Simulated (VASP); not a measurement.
# HC6 in VASP: a series of runs

Runs on HC6. Level: PBE. Tasks: single point.

All numbers are computed with VASP 6.6.1; they aren't measurements. Logs are shortened: lines on timing, memory, paths and dates and some standing lists are left out, and cuts for length are marked.

**1. The cell of the first run**

The cell holds a wire or tube with vacuum around it, 14 atoms: a = 4.933 Å, b = 8.522 Å, c = 22.942 Å, α = 90.00°, β = 90.00°, γ = 90.00°.

**2. Single point, PBE**

The input, INCAR:

```
PREC = Accurate
ENCUT = 520
EDIFF = 1E-6
ISMEAR = 0
SIGMA = 0.1
LREAL = False
LASPH = True
NELM = 120
ALGO = Normal
ISIF = 2
LWAVE = False
LCHARG = False
LDIPOL = True
IDIPOL = 3
DIPOL = 0.5 0.5 0.321
GGA = PE
NBANDS = 38
GGA_COMPAT = False
NELMDL = -8
```

The input, KPOINTS:

```
Automatic mesh
0
Gamma
  6 3 1
```

The input, POSCAR:

```
HC6
1.0
    4.9326910638      0.0000000000      0.0000000000
    0.0000000000      8.5222964205      0.0000000000
    0.0000000000      0.0000000000     22.9416055954
C H
12 2
Direct
    0.0000000000      0.0000000000      0.1743557130
    0.5000000000      0.0000000000      0.1743557130
    0.2500000000      0.0000000000      0.2053898368
    0.7500000000      0.0000000000      0.2053898368
    0.2500000000      0.0000000000      0.2674580844
    0.7500000000      0.0000000000      0.2674580844
    0.0000000000      0.0000000000      0.2977124344
    0.5000000000      0.0000000000      0.2977124344
    0.0000000000      0.0000000000      0.3626190265
    0.5000000000      0.0000000000      0.3626190265
    0.2500000000      0.0000000000      0.3897550046
    0.7500000000      0.0000000000      0.3897550046
    0.0591130438      1.0000000000      0.5466751463
    0.1908869562      1.0000000000      0.5466751463
```

Potentials or basis: VASP PAW PBE potentials, release 64 (C, H).

The run is started by

```bash
$ cat potpaw_PBE.64/C/POTCAR potpaw_PBE.64/H/POTCAR > POTCAR
$ mpirun -np 1 vasp_std > vasp.out
```

OUTCAR:

```text
PREC = Accurate
   ENCUT = 520
   EDIFF = 1E-6
   ISMEAR = 0
   LREAL = False
   LASPH = True
   NELM = 120
   ISIF = 2
   GGA = PE
   NELMDL = -8

 ion  position               nearest neighbor table
   1  0.000  0.000  0.174-   3 1.42   4 1.42
   2  0.500  0.000  0.174-   3 1.42   4 1.42
   3  0.250  0.000  0.205-   5 1.42   2 1.42   1 1.42
   4  0.750  0.000  0.205-   6 1.42   2 1.42   1 1.42
   5  0.250  0.000  0.267-   7 1.42   8 1.42   3 1.42
   6  0.750  0.000  0.267-   7 1.42   8 1.42   4 1.42
   7  0.000  0.000  0.298-   5 1.42   6 1.42   9 1.49
   8  0.500  0.000  0.298-   5 1.42   6 1.42  10 1.49
   9  0.000  0.000  0.363-  11 1.38  12 1.38   7 1.49
  10  0.500  0.000  0.363-  11 1.38  12 1.38   8 1.49
  11  0.250  0.000  0.390-   9 1.38  10 1.38
  12  0.750  0.000  0.390-   9 1.38  10 1.38
  13  0.059  0.000  0.547-  14 0.65
  14  0.191  0.000  0.547-  13 0.65

  LATTYP: Found a simple orthorhombic cell.
 ALAT       =     4.9326910638
 B/A-ratio  =     1.7277174488
 C/A-ratio  =     4.6509309622

  Lattice vectors:

 A1 = (   4.9326910638,   0.0000000000,   0.0000000000)
 A2 = (   0.0000000000,   8.5222964205,   0.0000000000)
 A3 = (   0.0000000000,   0.0000000000,  22.9416055954)

Analysis of symmetry for initial positions (statically):
=====================================================================
 Subroutine PRICEL returns:
 Original cell was already a primitive cell.

 Routine SETGRP: Setting up the symmetry group for a
 simple orthorhombic supercell.

 Subroutine GETGRP returns: Found  2 space group operations
 (whereof  2 operations were pure point group operations)
 out of a pool of  8 trial point group operations.

The static configuration has the point symmetry C_1h.

Analysis of symmetry for dynamics (positions and initial velocities):
=====================================================================
 Subroutine PRICEL returns:
 Original cell was already a primitive cell.

 Routine SETGRP: Setting up the symmetry group for a
 simple orthorhombic supercell.

 Subroutine GETGRP returns: Found  2 space group operations
 (whereof  2 operations were pure point group operations)
 out of a pool of  8 trial point group operations.

The dynamic configuration has the point symmetry C_1h.

 Subroutine INISYM returns: Found  2 space group operations
 (whereof  2 operations are pure point group operations),
 and found     1 'primitive' translations

----------------------------------------------------------------------------------------

                                     Primitive cell

  volume of cell :     964.4159

  direct lattice vectors                    reciprocal lattice vectors
     4.932691064  0.000000000  0.000000000     0.202729096  0.000000000  0.000000000
     0.000000000  8.522296421  0.000000000     0.000000000  0.117339265  0.000000000
     0.000000000  0.000000000 22.941605595     0.000000000  0.000000000  0.043588928

  length of vectors
     4.932691064  8.522296421 22.941605595     0.202729096  0.117339265  0.043588928

  position of ions in fractional coordinates (direct lattice)
     0.000000000  0.000000000  0.174355713
     0.500000000  0.000000000  0.174355713
     0.250000000  0.000000000  0.205389837
     0.750000000  0.000000000  0.205389837
     0.250000000  0.000000000  0.267458084
     0.750000000  0.000000000  0.267458084
     0.000000000  0.000000000  0.297712434
     0.500000000  0.000000000  0.297712434
     0.000000000  0.000000000  0.362619026
     0.500000000  0.000000000  0.362619026
     0.250000000  0.000000000  0.389755005
     0.750000000  0.000000000  0.389755005
     0.059113044  0.000000000  0.546675146
     0.190886956  0.000000000  0.546675146

  ion indices of the primitive-cell ions
   primitive index   ion index
                 1           1
                 2           2
                 3           3
                 4           4
                 5           5
                 6           6
                 7           7
                 8           8
                 9           9
                10          10
                11          11
                12          12
                13          13
                14          14

----------------------------------------------------------------------------------------

 KPOINTS: Automatic mesh

Automatic generation of k-mesh.
 Grid dimensions read from file:
 generate k-points for:    6    3    1

 Generating k-lattice:

  Cartesian coordinates                     Fractional coordinates (reciprocal lattice)
     0.033788183  0.000000000  0.000000000     0.166666667  0.000000000  0.000000000
     0.000000000  0.039113088  0.000000000     0.000000000  0.333333333  0.000000000
     0.000000000  0.000000000  0.043588928     0.000000000  0.000000000  1.000000000

  Length of vectors
     0.033788183  0.039113088  0.043588928

  Shift w.r.t. Gamma in fractional coordinates (k-lattice)
     0.000000000  0.000000000  0.000000000

 Subroutine IBZKPT returns following result:
 ===========================================

 Found      8 irreducible k-points:

 Following reciprocal coordinates:
            Coordinates               Weight
  0.000000  0.000000  0.000000      1.000000
  0.166667  0.000000  0.000000      2.000000
  0.333333  0.000000  0.000000      2.000000
  0.500000  0.000000  0.000000      1.000000
  0.000000  0.333333  0.000000      2.000000
  0.166667  0.333333  0.000000      4.000000
  0.333333  0.333333  0.000000      4.000000
  0.500000  0.333333  0.000000      2.000000
   k-points           NKPTS =      8   k-points in BZ     NKDIM =      8   number of bands    NBANDS=     38
   number of dos      NEDOS =    301   number of ions     NIONS =     14
   total plane-waves  NPLWV = 460800
   dimension x,y,z NGX =    40 NGY =   64 NGZ =  180
   dimension x,y,z NGXF=    80 NGYF=  128 NGZF=  360
   ions per type =              12   2
   NGX,Y,Z   is equivalent  to a cutoff of  13.48, 12.48, 13.04 a.u.
   NGXF,Y,Z  is equivalent  to a cutoff of  26.96, 24.97, 26.09 a.u.
 SYSTEM =  unknown system
   PREC   = accura    normal or accurate (medium, high low for compatibility)
   ISTART =      0    job   : 0-new  1-cont  2-samecut
   ICHARG =      2    charge: 1-file 2-atom 10-const
   ISPIN  =      1    spin polarized calculation?
   LNONCOLLINEAR =      F non collinear calculations
   LSORBIT =      F    spin-orbit coupling
   LASPH  =      T    aspherical Exc in radial PAW
   ENCUT  =  520.0 eV  38.22 Ry    6.18 a.u.   9.17 15.85 42.66*2*pi/ulx,y,z
   NELM   =    120;   NELMIN=  2; NELMDL= -8     # of ELM steps
   EDIFF  = 0.1E-05   stopping-criterion for ELM
   LREAL  =      F    real-space projection
   EDIFFG = 0.1E-04   stopping-criterion for IOM
   NSW    =      0    number of steps for IOM
   IBRION =     -1    ionic relax: 0-MD 1-quasi-New 2-CG
   NFREE  =      0    steps in history (QN), initial steepest desc. (CG)
   ISIF   =      2    stress and relaxation
   ISYM   =      2    0-nonsym 1-usesym 2-fastsym
   POTIM  = 0.5000    time-step for ionic-motion
   TEBEG  =    0.0;   TEEND  =   0.0 temperature during run
   PSTRESS=    0.0 pullay stress
   NELECT =      50.0000    total number of electrons
   NUPDOWN=      -1.0000    fix difference up-down
   EMIN   =  10.00;   EMAX   =-10.00  energy-range for DOS
   EFERMI =   0.00;   METHOD = LEGACY
   ISMEAR =     0;   SIGMA  =   0.10  broadening in eV -4-tet -1-fermi 0-gaus
   EFERMI_NEDOS =   21; number of points for ismear=-14 and -15
   IALGO  =     38    algorithm
   IMIX   =      4    mixing-type and parameters
     AMIX     =   0.40;   BMIX     =  1.00
     AMIX_MAG =   1.60;   BMIX_MAG =  1.00
  volume/ion in A,a.u.               =      68.89       464.87
  Fermi-wavevector in a.u.,A,eV,Ry     =   0.610441  1.153565  5.070043  0.372638
  Thomas-Fermi vector in A             =   1.666002
   LORBIT       =      0    0 simple, 1 ext, 2 COOP (PROOUT), +10 PAW based schemes
   GGA     = PE    functional components
   LHFCALC =     F    Hartree Fock is set to
   AEXX    =    0.0000 exact exchange contribution
   IVDW    =     0    specifies the selected vdW correction
   LEPSILON=     F    determine dielectric tensor
   LRPA    =     F    only Hartree local field effects (RPA)
 non-spin polarized calculation
 Gauss-broadening in eV      SIGMA  =   0.10
  energy-cutoff  :      520.00
  volume of cell :      964.42
 maximum number of plane-waves:     25994
 NGX is ok and might be reduce to    40

 dipolmoment           0.000000      0.000000      0.077837 electrons x Angstroem

 number of electron      50.0000005 magnetization

 dipolmoment           0.000000      0.000000     -0.089722 electrons x Angstroem

 Free energy of the ion-electron system (eV)
  ---------------------------------------------------
  ext. energy  EPLUGINS =         0.00000000
  ---------------------------------------------------
  free energy    TOTEN  =      -104.43126702 eV

  energy without entropy =     -104.36999483  energy(sigma->0) =     -104.40063092

 E-fermi :  -4.7984     XC(G=0):  -2.0300

 val. band max:       -4.8457214795   @ k =   0.5000   0.3333   0.0000
 cond. band min:      -4.7513452696   @ k =   0.5000   0.0000   0.0000
 fundamental gap:      0.0943762098
 Fermi energy:        -4.7984306436

 k-point     1 :       0.0000    0.0000    0.0000
  band No.  band energies     occupation
      1     -23.4010      2.00000
      2     -21.7106      2.00000
      3     -19.3725      2.00000
      4     -19.2415      2.00000
      5     -19.1900      2.00000
      6     -17.5711      2.00000
[... 309 lines left out ...]
     36       2.2857      0.00000
     37       2.3741      0.00000
 [bands above 37 left out]

------------------------ aborting loop because EDIFF is reached ----------------------------------------

 vacuum level on the upper side and lower side of the slab       (xc-potential included)        -0.230         0.151

  FORCE on cell =-STRESS in cart. coord.  units (eV):
  Direction    XX          YY          ZZ          XY          YZ          ZX
  --------------------------------------------------------------------------------------
  -------------------------------------------------------------------------------------
  Total        3.0756824     -0.0618395      2.2112351      0.0000000      0.0000000     -0.0103237
  in kB        5.1096094     -0.1027336      3.6735092      0.0000000      0.0000000     -0.0171507
  external PRESSURE =       2.8934617 kB  Pullay stress =       0.0000000 kB

 VOLUME and BASIS-vectors are now :
 -----------------------------------------------------------------------------
  energy-cutoff  :      520.00
  volume of cell :      964.42
      direct lattice vectors                 reciprocal lattice vectors
     4.932691064  0.000000000  0.000000000     0.202729096  0.000000000  0.000000000
     0.000000000  8.522296421  0.000000000     0.000000000  0.117339265  0.000000000
     0.000000000  0.000000000 22.941605595     0.000000000  0.000000000  0.043588928

 POSITION                                       TOTAL-FORCE (eV/Angst)
 -----------------------------------------------------------------------------------
      0.00000      0.00000      4.00000        -0.001559      0.000000      1.706336
      2.46635      0.00000      4.00000         0.001560      0.000000      1.704421
      1.23317      0.00000      4.71197         0.001009      0.000000     -3.301520
      3.69952      0.00000      4.71197        -0.001059      0.000000     -3.299278
      1.23317      0.00000      6.13592         0.004145      0.000000      1.543645
      3.69952      0.00000      6.13592        -0.004113      0.000000      1.545788
      0.00000      0.00000      6.83000         0.003130      0.000000      0.006603
      2.46635      0.00000      6.83000        -0.002930      0.000000     -0.000310
      0.00000      0.00000      8.31906        -0.000479      0.000000      0.050087
      2.46635      0.00000      8.31906         0.000760      0.000000      0.003912
      1.23317      0.00000      8.94161         0.018020      0.000000      0.005306
      3.69952      0.00000      8.94161        -0.015751      0.000000      0.041603
      0.29159      0.00000     12.54161        -4.891563      0.000000     -0.001731
      0.94159      0.00000     12.54161         4.888829      0.000000     -0.004863
 -----------------------------------------------------------------------------------
    total drift:                                0.000002      0.000000      0.000637

  FREE ENERGIE OF THE ION-ELECTRON SYSTEM (eV)
  ---------------------------------------------------
  free  energy   TOTEN  =      -104.4312670162 eV

  energy  without entropy=     -104.3699948261  energy(sigma->0) =     -104.40063092

 vacuum level on the upper side and lower side of the slab         1.087         1.474
```

Run time: 10 min. Hardware: 1 thread of Oxide Virtual Turin-like, shared host; peak memory 0.89 GiB.

What came out:

| Property | Result |
| --- | --- |
| Free energy | -104.4313 eV |
| Largest force | 4.892 eV/Å |
| Band gap on the k mesh | 0.09 eV |

Forces on the atoms (eV/Å):
```
C   -0.002  0.000  1.706
C    0.002  0.000  1.704
C    0.001  0.000 -3.302
C   -0.001  0.000 -3.299
C    0.004  0.000  1.544
C   -0.004  0.000  1.546
C    0.003  0.000  0.007
C   -0.003  0.000  0.000
C    0.000  0.000  0.050
C    0.001  0.000  0.004
C    0.018  0.000  0.005
C   -0.016  0.000  0.042
H   -4.892  0.000 -0.002
H    4.889  0.000 -0.005
```

(Part 1 of 2 ends here.)
